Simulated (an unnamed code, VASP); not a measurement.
# One calculation of Gd, two programs

Contents of INCAR:

```
SYSTEM = Gd
PREC = Accurate ; ENCUT = 520
EDIFF = 1E-6 ; ISMEAR = 0
SIGMA = 0.2 ; LREAL = .False.
LASPH = .True. ; NELM = 150
ALGO = Normal ; ISIF = 2
LWAVE = .False. ; LCHARG = .False.
ISPIN = 2 ; MAGMOM = 7.214 7.214
LORBIT = 11 ; LMAXMIX = 6
GGA = CA ; NBANDS = 29
```

KPOINTS

```
regular mesh
0
Gamma
  10 10 6
  0 0 0
```

File POSCAR:

```
Gd
1.0
    3.4841536640      0.0000000000      0.0000000000
   -1.7420768320      3.0173655837      0.0000000000
    0.0000000000      0.0000000000      5.5867162136
Gd
2
Direct
    0.3333333333      0.6666666667      0.2500000000
    0.6666666667      0.3333333333      0.7500000000
```

Input for the unnamed code:

```yaml
crystal:
  lattice:
    - [3.484153664, 0.0, 0.0]
    - [-1.742076832, 3.0173655837, 0.0]
    - [0.0, 0.0, 5.5867162136]
  atoms:
    - { symbol: Gd, position: [0.3333333333, 0.6666666667, 0.25], spin: 7.214 }
    - { symbol: Gd, position: [0.6666666667, 0.3333333333, 0.75], spin: 7.214 }
hamiltonian:
  xc: lda
  pseudopotentials:
    kind: paw
    paw:
      Gd: "pseudopotentials/Gd.paw"
basis:
  ecutwfc: 420
  fft_grid_basis: typed
kpoints:
  mp_grid: { grid: [10, 10, 6], shift: [0, 0, 0] }
magnetization:
  spin_polarized: true
scf:
  occupations: { method: gaussian, width: 0.2 }
  lower_state_search: "off"
output:
  stress: true
```

Alike in both runs: task single point; functional LDA; k mesh 10 × 10 × 6; occupations gaussian, width 0.2 eV; collinear spin.

```csv
,VASP,unnamed code
version,VASP 6.6.1,unnamed code
potentials or method,"VASP PAW PBE potentials, release 64 (Gd)","plane waves (420 eV) with PAW, scalar-relativistic"
plane-wave cutoff (eV),520,420
valence electrons in the cell,36,36
```

```tsv
	VASP	unnamed code	unnamed code less VASP
pressure (GPa)	0.0	0.0	+0.01
traceless stress, the component that is largest in VASP (GPa)	-0.08	-0.03	+0.056
net moment per atom (μB)	7.29	7.41	+0.111
size of the moment on the site where the two differ most (μB)	6.88	7.20	+0.324
```

The net moments are unlike, so the other rows may belong to different states. VASP's potentials were made for PBE, not for LDA, and the unnamed code warns of the same on its side. LDA's correlation is that of Perdew and Zunger in VASP and of Perdew and Wang (1992) in the unnamed code. Site moments also hang on the region over which each program counts them.

Neither program's run includes spin-orbit coupling.

Cost of the runs:

|  | unnamed code | VASP |
| --- | --- | --- |
| wall time | 11 s | not given |
| run on | 2 threads | 1 core |
| processor | Arm Neoverse V1 | Intel Xeon 6975P-C (Granite Rapids) |
| launch command | `dft run input.yaml --threads 2 --pin off --max-ram 5120MiB --backend cpu --events-out ev --progress --plain --runs-dir out` | `mpirun -np 1 vasp_std > vasp.out` |

Each time is that of a single run on a shared host, so it is rough. A time includes anything else that the run computed. The unnamed code was a development build.
